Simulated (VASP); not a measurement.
# PtSe2 (C2/m) in VASP: notebook, part 2 of 2

VASP 6.6.1. Earlier steps stand in the parts before.

## Step 6: Single point, PBEsol (strain -0.0300 x Voigt [0, 1, 0, 0, 0, 0])

INCAR reads:

```
  ALGO = Fast
  EDIFF = 1E-6
  ENCUT = 520
  GGA = PS
  ISIF = 2
  ISMEAR = 0
  LASPH = T
  LCHARG = F
  LREAL = F
  LWAVE = F
  NBANDS = 18
  NELM = 100
  PREC = Accurate
  SIGMA = 0.15
```

KPOINTS reads:

```
k-points
0
Gamma
  12 12 10
```

POSCAR reads:

```
PtSe2
1.0
    3.7240006046      0.0000000000      0.0000000000
   -1.8620003023      3.1283267535      0.0000000000
    0.0000000000      0.0000000000      5.0620000000
Pt Se
1 2
Direct
    0.0000000000      0.0000000000      0.0000000000
    0.3333333333      0.6666666667      0.2500000000
    0.6666666667      0.3333333333      0.7500000000
```

Potentials or basis: VASP PAW PBE potentials, release 64 (Pt, Se).

On the command line:

```console
$ cat potpaw_PBE.64/Pt/POTCAR potpaw_PBE.64/Se/POTCAR > POTCAR
$ mpirun -np 1 vasp_std > vasp.out
```

OUTCAR:

```text
EDIFF = 1E-6
   ENCUT = 520
   GGA = PS
   ISIF = 2
   ISMEAR = 0
   LASPH = T
   LREAL = F
   NELM = 100
   PREC = Accurate

 ion  position               nearest neighbor table
   1  0.000  0.000  0.000-   2 2.44   3 2.44   3 2.48   2 2.48   3 2.48   2 2.48
   2  0.333  0.667  0.250-   1 2.44   1 2.48   1 2.48
   3  0.667  0.333  0.750-   1 2.44   1 2.48   1 2.48

  Warning from LATTYP: Monoclinic adjustment (A1->A3, A2->A1, A3->A2)!
  LATTYP: Found a base centered orthorhombic cell.
 ALAT       =     3.7240006046
 B/A-ratio  =     1.6800892834
 C/A-ratio  =     1.3592908642

  Lattice vectors:

 A1 = (   1.8620003023,  -3.1283267535,   0.0000000000)
 A2 = (   1.8620003023,   3.1283267535,   0.0000000000)
 A3 = (   0.0000000000,   0.0000000000,   5.0620000000)

Analysis of symmetry for initial positions (statically):
=====================================================================
 Subroutine PRICEL returns:
 Original cell was already a primitive cell.

 Routine SETGRP: Setting up the symmetry group for a
 base centered orthorhombic supercell.

 Subroutine GETGRP returns: Found  4 space group operations
 (whereof  4 operations were pure point group operations)
 out of a pool of  8 trial point group operations.

The static configuration has the point symmetry C_2h.

Analysis of symmetry for dynamics (positions and initial velocities):
=====================================================================
 Subroutine PRICEL returns:
 Original cell was already a primitive cell.

 Routine SETGRP: Setting up the symmetry group for a
 base centered orthorhombic supercell.

 Subroutine GETGRP returns: Found  4 space group operations
 (whereof  4 operations were pure point group operations)
 out of a pool of  8 trial point group operations.

[... 112 lines left out ...]
   PSTRESS=    0.0 pullay stress
   NELECT =      22.0000    total number of electrons
   NUPDOWN=      -1.0000    fix difference up-down
   EMIN   =  10.00;   EMAX   =-10.00  energy-range for DOS
   EFERMI =   0.00;   METHOD = LEGACY
   ISMEAR =     0;   SIGMA  =   0.15  broadening in eV -4-tet -1-fermi 0-gaus
   EFERMI_NEDOS =   21; number of points for ismear=-14 and -15
   IALGO  =     68    algorithm
   IMIX   =      4    mixing-type and parameters
     AMIX     =   0.40;   BMIX     =  1.00
     AMIX_MAG =   1.60;   BMIX_MAG =  1.00
  volume/ion in A,a.u.               =      19.66       132.65
  Fermi-wavevector in a.u.,A,eV,Ry     =   1.178513  2.227067 18.897036  1.388893
  Thomas-Fermi vector in A             =   2.314841
   LORBIT       =      0    0 simple, 1 ext, 2 COOP (PROOUT), +10 PAW based schemes
   GGA     = PS    functional components
   LHFCALC =     F    Hartree Fock is set to
   AEXX    =    0.0000 exact exchange contribution
   IVDW    =     0    specifies the selected vdW correction
   LEPSILON=     F    determine dielectric tensor
   LRPA    =     F    only Hartree local field effects (RPA)
 non-spin polarized calculation
 RMM-DIIS sequential band-by-band and
 Gauss-broadening in eV      SIGMA  =   0.15
  energy-cutoff  :      520.00
  volume of cell :       58.97
 maximum number of plane-waves:      1610
   NGX = 13   NGY = 13   NGZ = 19

 number of electron      22.0000000 magnetization

 Free energy of the ion-electron system (eV)
  ---------------------------------------------------
  ext. energy  EPLUGINS =         0.00000000
  ---------------------------------------------------
  free energy    TOTEN  =       -15.81060920 eV

  energy without entropy =      -15.80355153  energy(sigma->0) =      -15.80708037

 E-fermi :   6.8212     XC(G=0): -10.9477

 val. band max:        6.8147582087   @ k =   0.0833   0.0000   0.1000
 cond. band min:       6.8282392593   @ k =  -0.3333   0.0833   0.3000
 fundamental gap:      0.0134810506
 Fermi energy:         6.8212489907

 k-point     1 :       0.0000    0.0000    0.0000
  band No.  band energies     occupation
      1      -9.1982      2.00000
      2      -6.2248      2.00000
      3      -0.7221      2.00000
      4       0.0567      2.00000
      5       0.0908      2.00000
      6       2.5418      2.00000
[... 481 lines left out ...]
      5       1.1804      2.00000
      6       1.7584      2.00000
[... 10 lines left out ...]
     17      16.2088      0.00000
     18      16.7670      0.00000

 [... further k-points ...]
[... 5 lines left out ...]
  --------------------------------------------------------------------------------------
  -------------------------------------------------------------------------------------
  Total        2.2877253      4.1908527      1.7255580      0.0000000      0.7153368      0.0000000
  in kB       62.1541978    113.8594255     46.8809229      0.0000000     19.4346691      0.0000000
  external PRESSURE =      74.2981821 kB  Pullay stress =       0.0000000 kB

 VOLUME and BASIS-vectors are now :
 -----------------------------------------------------------------------------
  energy-cutoff  :      520.00
  volume of cell :       58.97
      direct lattice vectors                 reciprocal lattice vectors
     3.724000605  0.000000000  0.000000000     0.268528420  0.159829851  0.000000000
    -1.862000302  3.128326754  0.000000000     0.000000000  0.319659703  0.000000000
     0.000000000  0.000000000  5.062000000     0.000000000  0.000000000  0.197550375

 POSITION                                       TOTAL-FORCE (eV/Angst)
 -----------------------------------------------------------------------------------
      0.00000      0.00000      0.00000         0.000000      0.000000      0.000000
     -0.00000      2.08555      1.26550         0.000000      0.217675      0.720872
      1.86200      1.04278      3.79650        -0.000000     -0.217675     -0.720872
 -----------------------------------------------------------------------------------
    total drift:                               -0.000000     -0.000000     -0.000000

  FREE ENERGIE OF THE ION-ELECTRON SYSTEM (eV)
  ---------------------------------------------------
  free  energy   TOTEN  =       -15.8106091989 eV

  energy  without entropy=      -15.8035515328  energy(sigma->0) =      -15.80708037
```

stdout:

```text
POSCAR found type information on POSCAR PtSe
 POSCAR found :  2 types and       3 ions
 scaLAPACK will be used
 -----------------------------------------------------------------------------
|                                                                             |
|                                                                             |
|     You enforced a specific xc type in the INCAR file but a different       |
|     I HOPE YOU KNOW WHAT YOU ARE DOING!                                     |
|                                                                             |
 -----------------------------------------------------------------------------

 LDA part: xc-table for (Slater+PW92), standard interpolation
 POSCAR, INCAR and KPOINTS ok, starting setup
 FFT: planning ... GRIDC
 FFT: planning ... GRID_SOFT
 FFT: planning ... GRID
 WAVECAR not read
 entering main loop
```

It took 9.1 min on 1 thread of Oxide Virtual Turin-like, shared host; peak memory 0.48 GiB.

What came out:

| Item | Value |
| --- | --- |
| Free energy | -15.8106 eV |
| Pressure | 7.4 GPa |
| Largest force | 0.753 eV/Å |
| Band gap on the k mesh | zero (bands 11 and 12 overlap by 0.45 eV) |

Forces in eV/Å, atoms in the order of the input:
```
Pt   0.000  0.000  0.000
Se   0.000  0.218  0.721
Se   0.000 -0.218 -0.721
```

Stress tensor (GPa, compression positive):
```
 6.22  0.00  0.00
 0.00 11.39  1.94
 0.00  1.94  4.69
```

Caveat: the cell differs from its parent crystal (strain -0.0300 x Voigt [0, 1, 0, 0, 0, 0]); the stress differs along the axes, from 5 to 11 GPa; the PAW data sets were made with another functional, which shifts forces and pressure a little; spin-orbit coupling is left out, which moves the levels of the heavy elements.

## Step 7: Single point, PBEsol (strain -0.0150 x Voigt [0, 1, 0, 0, 0, 0])

INCAR reads:

```
PREC     = Accurate       # precision mode
ENCUT    = 520            # plane-wave cutoff, eV
EDIFF    = 1E-6           # SCF threshold, eV
ISMEAR   = 0              # smearing method
SIGMA    = 0.15           # smearing width, eV
LREAL    = F              # projectors in reciprocal space
LASPH    = T              # aspherical terms in the spheres
NELM     = 60             # most SCF steps
ALGO     = Fast           # electronic algorithm
ISIF     = 2              # what is computed and relaxed
LWAVE    = F              # write WAVECAR
LCHARG   = F              # write CHGCAR
GGA      = PS             # functional
NBANDS   = 18             # bands
```

KPOINTS reads:

```
regular mesh
0
Gamma
  12 12 10
```

POSCAR, as its differences from that of step 6:

```diff
@@ -3,3 +3,3 @@
     3.7240006046      0.0000000000      0.0000000000
-   -1.8620003023      3.1283267535      0.0000000000
+   -1.8620003023      3.1767029404      0.0000000000
     0.0000000000      0.0000000000      5.0620000000
```

On the command line:

```console
$ cat potpaw_PBE.64/Pt/POTCAR potpaw_PBE.64/Se/POTCAR > POTCAR
$ mpirun -np 1 vasp_std > vasp.out
```

Wall time 8.9 min (1 thread of Oxide Virtual Turin-like, shared host); peak memory 0.48 GiB.

The run converged. Its results:

| Item | Value |
| --- | --- |
| Free energy | -15.8623 eV |
| Pressure | 4.7 GPa |
| Largest force | 0.521 eV/Å |
| Band gap on the k mesh | zero (bands 11 and 12 overlap by 0.44 eV) |

Forces on the atoms (eV/Å):
```
Pt   0.000  0.000  0.000
Se   0.000  0.095  0.513
Se   0.000 -0.095 -0.513
```

Stress tensor (GPa, compression positive):
```
4.43 0.00 0.00
0.00 6.85 0.85
0.00 0.85 2.84
```

Levels at points of the mesh, in eV from the Fermi level:
| k point | band 9 | band 10 | band 11 | band 12 | band 13 | band 14 |
| --- | --- | --- | --- | --- | --- | --- |
| (0.00, 0.00, 0.00) | -1.10 | -1.02 | 0.40 | 1.49 | 1.54 | 3.50 |
| (0.50, 0.00, 0.00) | -3.55 | -3.48 | -3.03 | 0.64 | 2.43 | 4.84 |
| (0.00, 0.50, 0.00) | -3.58 | -3.50 | -3.02 | 0.70 | 2.38 | 4.69 |
| (0.00, 0.00, 0.50) | -1.71 | -1.53 | -1.46 | 2.35 | 2.40 | 4.69 |
| (0.50, 0.00, 0.50) | -3.31 | -2.85 | -1.42 | 1.03 | 1.58 | 4.55 |
| (0.00, 0.50, 0.50) | -3.25 | -2.99 | -1.44 | 0.97 | 1.60 | 4.51 |

Caveat: the cell differs from its parent crystal (strain -0.0150 x Voigt [0, 1, 0, 0, 0, 0]); the cell stands under pressure; the PAW data sets were made with another functional, which shifts forces and pressure a little; spin-orbit coupling is left out, which moves the levels of the heavy elements.

## Step 8: Overview

```csv
cell,gap on the mesh (eV),pressure (GPa),largest force (eV/Å)
"a = 3.724, b = 3.766, c = 5.062 Å, angles 90.0, 90.0, 119.6°, 3 atoms",none,0.0,0.17
"a = 3.724, b = 3.808, c = 5.062 Å, angles 90.0, 90.0, 119.3°, 3 atoms",none,-2.0,0.12
"a = 3.724, b = 3.850, c = 5.062 Å, angles 90.0, 90.0, 118.9°, 3 atoms",none,-3.7,0.19
"a = 3.724, b = 3.599, c = 5.062 Å, angles 90.0, 90.0, 121.2°, 3 atoms",none,10.4,1.02
"a = 3.724, b = 3.641, c = 5.062 Å, angles 90.0, 90.0, 120.8°, 3 atoms",none,7.4,0.75
"a = 3.724, b = 3.682, c = 5.062 Å, angles 90.0, 90.0, 120.4°, 3 atoms",none,4.7,0.52
```

Alike in all rows: task single point; level PBEsol; potentials or basis VASP PAW PBE potentials, release 64 (Pt, Se); no spin polarisation; k mesh 12 × 12 × 10; cutoff (eV) 520; smearing gaussian 0.15 eV.

Caveats: the PAW data sets were made with another functional, which shifts forces and pressure a little; spin-orbit coupling is left out, which moves the levels of the heavy elements; the stress differs along the axes, from -7 to -1 GPa (at least some runs); the stress differs along the axes, from 7 to 16 GPa (at least some runs); the stress differs along the axes, from 5 to 11 GPa (at least some runs); the cell stands under pressure (at least some runs).

Total energies depend on the potentials used, so only differences within one code and one set of settings carry meaning.
